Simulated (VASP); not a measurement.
# AlV2C (P6_3/mmc) in VASP: further runs

The runs below take AlV2C through single point, with PBE.

Everything below comes from runs of VASP 6.6.1. Logs are shortened: lines on timing, memory, paths and dates and some standing lists are left out, and cuts for length are marked.

## Step 1: The cell of the first run

Symmetry: P6_3/mmc, No. 194, hexagonal system. The conventional cell has a = 2.867 Å, b = 2.867 Å, c = 12.973 Å, α = 90.00°, β = 90.00°, γ = 120.00°. Within 3.5 Å of Al (site symmetry -6m2) lie 6 V at 2.69 Å and 6 Al at 2.87 Å. V (site symmetry 3m) has 3 C at 2.00 Å and 3 Al at 2.69 Å and 9 V at 2.79 to 2.87 Å within 2.9 Å. Within 2.6 Å of C (site symmetry -3m) lie 6 V at 2.00 Å.

## Step 2: Single point, PBE (11.54 Å³/atom)

Input file INCAR:

```
SYSTEM = AlV2C
PREC = Accurate
ENCUT = 520
EDIFF = 1E-6
ISMEAR = 0
SIGMA = 0.05
LREAL = .FALSE.
LASPH = .TRUE.
NELM = 60
ALGO = Fast
ISIF = 2
LWAVE = .FALSE.
LCHARG = .FALSE.
GGA = PE
NBANDS = 43
```

Input file KPOINTS:

```
Automatic mesh
0
G
  14 14 4
  0 0 0
```

Input file POSCAR:

```
AlV2C
1.0
    2.8666832775      0.0000000000      0.0000000000
   -1.4333416387      2.4826205429      0.0000000000
    0.0000000000      0.0000000000     12.9727052948
Al V C
2 4 2
Direct
    0.3333333333      0.6666666667      0.2500000000
    0.6666666667      0.3333333333      0.7500000000
    0.3333333333      0.6666666667      0.5864721828
    0.6666666667      0.3333333333      0.4135278172
    0.6666666667      0.3333333333      0.0864721828
    0.3333333333      0.6666666667      0.9135278172
    0.0000000000      0.0000000000      0.0000000000
    0.0000000000      0.0000000000      0.5000000000
```

Potentials or basis: VASP PAW PBE potentials, release 64 (Al, V_sv, C).

Command:

```
cat potpaw_PBE.64/Al/POTCAR potpaw_PBE.64/V_sv/POTCAR potpaw_PBE.64/C/POTCAR > POTCAR
mpirun -np 1 vasp_std > vasp.out
```

OUTCAR:

```text
SYSTEM = AlV2C
   PREC = Accurate
   ENCUT = 520
   EDIFF = 1E-6
   ISMEAR = 0
   LREAL = .FALSE.
   LASPH = .TRUE.
   NELM = 60
   ISIF = 2
   GGA = PE

 ion  position               nearest neighbor table
   1  0.333  0.667  0.250-   4 2.69   5 2.69   4 2.69   5 2.69   4 2.69   5 2.69
   2  0.667  0.333  0.750-   3 2.69   6 2.69   3 2.69   6 2.69   3 2.69   6 2.69
   3  0.333  0.667  0.586-   8 2.00   8 2.00   8 2.00   2 2.69   2 2.69   2 2.69   4 2.79   4 2.79
                             4 2.79
   4  0.667  0.333  0.414-   8 2.00   8 2.00   8 2.00   1 2.69   1 2.69   1 2.69   3 2.79   3 2.79
                             3 2.79
   5  0.667  0.333  0.086-   7 2.00   7 2.00   7 2.00   1 2.69   1 2.69   1 2.69   6 2.79   6 2.79
                             6 2.79
   6  0.333  0.667  0.914-   7 2.00   7 2.00   7 2.00   2 2.69   2 2.69   2 2.69   5 2.79   5 2.79
                             5 2.79
   7  0.000  0.000  0.000-   5 2.00   6 2.00   6 2.00   5 2.00   5 2.00   6 2.00
   8  0.000  0.000  0.500-   3 2.00   4 2.00   3 2.00   4 2.00   4 2.00   3 2.00

  LATTYP: Found a hexagonal cell.
 ALAT       =     2.8666832775
 C/A-ratio  =     4.5253360902

  Lattice vectors:

 A1 = (   2.8666832775,   0.0000000000,   0.0000000000)
 A2 = (  -1.4333416387,   2.4826205429,   0.0000000000)
 A3 = (   0.0000000000,   0.0000000000,  12.9727052948)

Analysis of symmetry for initial positions (statically):
=====================================================================
 Subroutine PRICEL returns:
 Original cell was already a primitive cell.

 Routine SETGRP: Setting up the symmetry group for a
 hexagonal supercell.

 Subroutine GETGRP returns: Found 24 space group operations
 (whereof 12 operations were pure point group operations)
 out of a pool of 24 trial point group operations.

The static configuration has the point symmetry D_3d.
 The point group associated with its full space group is D_6h.

Analysis of symmetry for dynamics (positions and initial velocities):
=====================================================================
 Subroutine PRICEL returns:
 Original cell was already a primitive cell.

 Routine SETGRP: Setting up the symmetry group for a
 hexagonal supercell.

 Subroutine GETGRP returns: Found 24 space group operations
 (whereof 12 operations were pure point group operations)
 out of a pool of 24 trial point group operations.

The dynamic configuration has the point symmetry D_3d.
 The point group associated with its full space group is D_6h.

 Subroutine INISYM returns: Found 24 space group operations
 (whereof 12 operations are pure point group operations),
 and found     1 'primitive' translations

----------------------------------------------------------------------------------------

                                     Primitive cell

  volume of cell :      92.3253

  direct lattice vectors                    reciprocal lattice vectors
     2.866683277  0.000000000  0.000000000     0.348835188  0.201400090  0.000000000
    -1.433341639  2.482620543  0.000000000     0.000000000  0.402800179  0.000000000
     0.000000000  0.000000000 12.972705295     0.000000000  0.000000000  0.077084924

  length of vectors
     2.866683277  2.866683277 12.972705295     0.402800179  0.402800179  0.077084924

  position of ions in fractional coordinates (direct lattice)
     0.333333333  0.666666667  0.250000000
     0.666666667  0.333333333  0.750000000
     0.333333333  0.666666667  0.586472183
     0.666666667  0.333333333  0.413527817
     0.666666667  0.333333333  0.086472183
     0.333333333  0.666666667  0.913527817
     0.000000000  0.000000000  0.000000000
     0.000000000  0.000000000  0.500000000

  ion indices of the primitive-cell ions
   primitive index   ion index
                 1           1
                 2           2
                 3           3
                 4           4
                 5           5
                 6           6
                 7           7
                 8           8

----------------------------------------------------------------------------------------

 KPOINTS: Automatic mesh

Automatic generation of k-mesh.
 Grid dimensions read from file:
 generate k-points for:   14   14    4

 Generating k-lattice:

  Cartesian coordinates                     Fractional coordinates (reciprocal lattice)
     0.024916799  0.014385721  0.000000000     0.071428571  0.000000000  0.000000000
     0.000000000  0.028771441  0.000000000     0.000000000  0.071428571  0.000000000
     0.000000000  0.000000000  0.019271231     0.000000000  0.000000000  0.250000000

  Length of vectors
     0.028771441  0.028771441  0.019271231

  Shift w.r.t. Gamma in fractional coordinates (k-lattice)
     0.000000000  0.000000000  0.000000000

 Subroutine IBZKPT returns following result:
 ===========================================

 Found     72 irreducible k-points:

 Following reciprocal coordinates:
            Coordinates               Weight
  0.000000  0.000000  0.000000      1.000000
  0.071429 -0.000000  0.000000      6.000000
  0.142857  0.000000  0.000000      6.000000
  0.214286  0.000000  0.000000      6.000000
  0.285714  0.000000  0.000000      6.000000
  0.357143  0.000000  0.000000      6.000000
[... 16 lines left out ...]
  0.285714  0.285714  0.000000      6.000000
  0.357143  0.285714  0.000000      6.000000
 [... further k-points ...]
   k-points           NKPTS =     72   k-points in BZ     NKDIM =     72   number of bands    NBANDS=     43
   number of dos      NEDOS =    301   number of ions     NIONS =      8
   total plane-waves  NPLWV =  55296
   dimension x,y,z NGX =    24 NGY =   24 NGZ =   96
   dimension x,y,z NGXF=    48 NGYF=   48 NGZF=  192
   ions per type =               2   4   2
   NGX,Y,Z   is equivalent  to a cutoff of  13.92, 13.92, 12.30 a.u.
   NGXF,Y,Z  is equivalent  to a cutoff of  27.84, 27.84, 24.60 a.u.
 SYSTEM =  AlV2C
   PREC   = accura    normal or accurate (medium, high low for compatibility)
   ISTART =      0    job   : 0-new  1-cont  2-samecut
   ICHARG =      2    charge: 1-file 2-atom 10-const
   ISPIN  =      1    spin polarized calculation?
   LNONCOLLINEAR =      F non collinear calculations
   LSORBIT =      F    spin-orbit coupling
   LASPH  =      T    aspherical Exc in radial PAW
   ENCUT  =  520.0 eV  38.22 Ry    6.18 a.u.   5.33  5.33 24.12*2*pi/ulx,y,z
   NELM   =     60;   NELMIN=  2; NELMDL= -5     # of ELM steps
   EDIFF  = 0.1E-05   stopping-criterion for ELM
   LREAL  =      F    real-space projection
   EDIFFG = 0.1E-04   stopping-criterion for IOM
   NSW    =      0    number of steps for IOM
   IBRION =     -1    ionic relax: 0-MD 1-quasi-New 2-CG
   NFREE  =      0    steps in history (QN), initial steepest desc. (CG)
   ISIF   =      2    stress and relaxation
   ISYM   =      2    0-nonsym 1-usesym 2-fastsym
   POTIM  = 0.5000    time-step for ionic-motion
   TEBEG  =    0.0;   TEEND  =   0.0 temperature during run
   PSTRESS=    0.0 pullay stress
   NELECT =      66.0000    total number of electrons
   NUPDOWN=      -1.0000    fix difference up-down
   EMIN   =  10.00;   EMAX   =-10.00  energy-range for DOS
   EFERMI =   0.00;   METHOD = LEGACY
   ISMEAR =     0;   SIGMA  =   0.05  broadening in eV -4-tet -1-fermi 0-gaus
   EFERMI_NEDOS =   21; number of points for ismear=-14 and -15
   IALGO  =     68    algorithm
   IMIX   =      4    mixing-type and parameters
     AMIX     =   0.40;   BMIX     =  1.00
     AMIX_MAG =   1.60;   BMIX_MAG =  1.00
  volume/ion in A,a.u.               =      11.54        77.88
  Fermi-wavevector in a.u.,A,eV,Ry     =   1.463803  2.766186 29.153461  2.142719
  Thomas-Fermi vector in A             =   2.579854
   LORBIT       =      0    0 simple, 1 ext, 2 COOP (PROOUT), +10 PAW based schemes
   GGA     = PE    functional components
   LHFCALC =     F    Hartree Fock is set to
   AEXX    =    0.0000 exact exchange contribution
   IVDW    =     0    specifies the selected vdW correction
   LEPSILON=     F    determine dielectric tensor
   LRPA    =     F    only Hartree local field effects (RPA)
 non-spin polarized calculation
 RMM-DIIS sequential band-by-band and
 Gauss-broadening in eV      SIGMA  =   0.05
  energy-cutoff  :      520.00
  volume of cell :       92.33
 maximum number of plane-waves:      2520
 NGX is ok and might be reduce to    24

 number of electron      66.0000027 magnetization

 Free energy of the ion-electron system (eV)
  ---------------------------------------------------
  ext. energy  EPLUGINS =         0.00000000
  ---------------------------------------------------
  free energy    TOTEN  =       -66.01554547 eV

  energy without entropy =      -66.00588569  energy(sigma->0) =      -66.01071558

 E-fermi :   9.9275     XC(G=0): -12.3484

 val. band max:        9.9234301995   @ k =   0.1429   0.0714   0.5000
 cond. band min:       9.9280042128   @ k =   0.2857   0.1429   0.0000
 fundamental gap:      0.0045740133
 Fermi energy:         9.9275222942

 k-point     1 :       0.0000    0.0000    0.0000
  band No.  band energies     occupation
      1     -54.4355      2.00000
      2     -54.4354      2.00000
      3     -54.3720      2.00000
      4     -54.3720      2.00000
      5     -28.5055      2.00000
      6     -28.5027      2.00000
[... 35 lines left out ...]
     42      11.3713      0.00000
     43      13.2454      0.00000

 k-point     2 :       0.0714   -0.0000    0.0000
  band No.  band energies     occupation
      1     -54.4320      2.00000
      2     -54.4319      2.00000
      3     -54.3699      2.00000
      4     -54.3699      2.00000
      5     -28.5000      2.00000
      6     -28.4974      2.00000
[... 1004 lines left out ...]
 k-point    24 :       0.3571    0.2857    0.0000
  band No.  band energies     occupation
      1     -54.3426      2.00000
      2     -54.3426      2.00000
      3     -54.3374      2.00000
      4     -54.3374      2.00000
      5     -28.4381      2.00000
      6     -28.4378      2.00000
[... 35 lines left out ...]
     42      12.3554      0.00000
     43      12.5859      0.00000

 [... further k-points ...]

------------------------ aborting loop because EDIFF is reached ----------------------------------------

  FORCE on cell =-STRESS in cart. coord.  units (eV):
  Direction    XX          YY          ZZ          XY          YZ          ZX
  --------------------------------------------------------------------------------------
  -------------------------------------------------------------------------------------
  Total        4.4909120      4.4909120      4.4185735      0.0000000     -0.0000000      0.0000000
  in kB       77.9335604     77.9335604     76.6782266      0.0000000     -0.0000000      0.0000000
  external PRESSURE =      77.5151158 kB  Pullay stress =       0.0000000 kB

 VOLUME and BASIS-vectors are now :
 -----------------------------------------------------------------------------
  energy-cutoff  :      520.00
  volume of cell :       92.33
      direct lattice vectors                 reciprocal lattice vectors
     2.866683277  0.000000000  0.000000000     0.348835188  0.201400090  0.000000000
    -1.433341639  2.482620543  0.000000000     0.000000000  0.402800179  0.000000000
     0.000000000  0.000000000 12.972705295     0.000000000  0.000000000  0.077084924

 POSITION                                       TOTAL-FORCE (eV/Angst)
 -----------------------------------------------------------------------------------
     -0.00000      1.65508      3.24318         0.000000     -0.000000      0.000000
      1.43334      0.82754      9.72953         0.000000     -0.000000      0.000000
     -0.00000      1.65508      7.60813        -0.000000      0.000000      0.050028
      1.43334      0.82754      5.36457         0.000000     -0.000000     -0.050028
      1.43334      0.82754      1.12178         0.000000     -0.000000      0.050028
     -0.00000      1.65508     11.85093        -0.000000      0.000000     -0.050028
      0.00000      0.00000      0.00000         0.000000     -0.000000      0.000000
      0.00000      0.00000      6.48635         0.000000     -0.000000      0.000000
 -----------------------------------------------------------------------------------
    total drift:                               -0.000000      0.000000     -0.000000

  FREE ENERGIE OF THE ION-ELECTRON SYSTEM (eV)
  ---------------------------------------------------
  free  energy   TOTEN  =       -66.0155454670 eV

  energy  without entropy=      -66.0058856935  energy(sigma->0) =      -66.01071558
```

Wall time 6 min (1 thread of Oxide Virtual Turin-like, shared host); peak memory 0.35 GiB.

Results:

* Free energy: -66.0155 eV
* Pressure: 7.8 GPa
* Largest force: 0.050 eV/Å
* Band gap on the k mesh: zero (bands 33 and 34 overlap by 1.72 eV)

Forces on the atoms (eV/Å):
```
Al   0.000  0.000  0.000
Al   0.000  0.000  0.000
V    0.000  0.000  0.050
V    0.000  0.000 -0.050
V    0.000  0.000  0.050
V    0.000  0.000 -0.050
C    0.000  0.000  0.000
C    0.000  0.000  0.000
```

Caveat: the cell stands under pressure.

(Continued in part 2 of 2.)
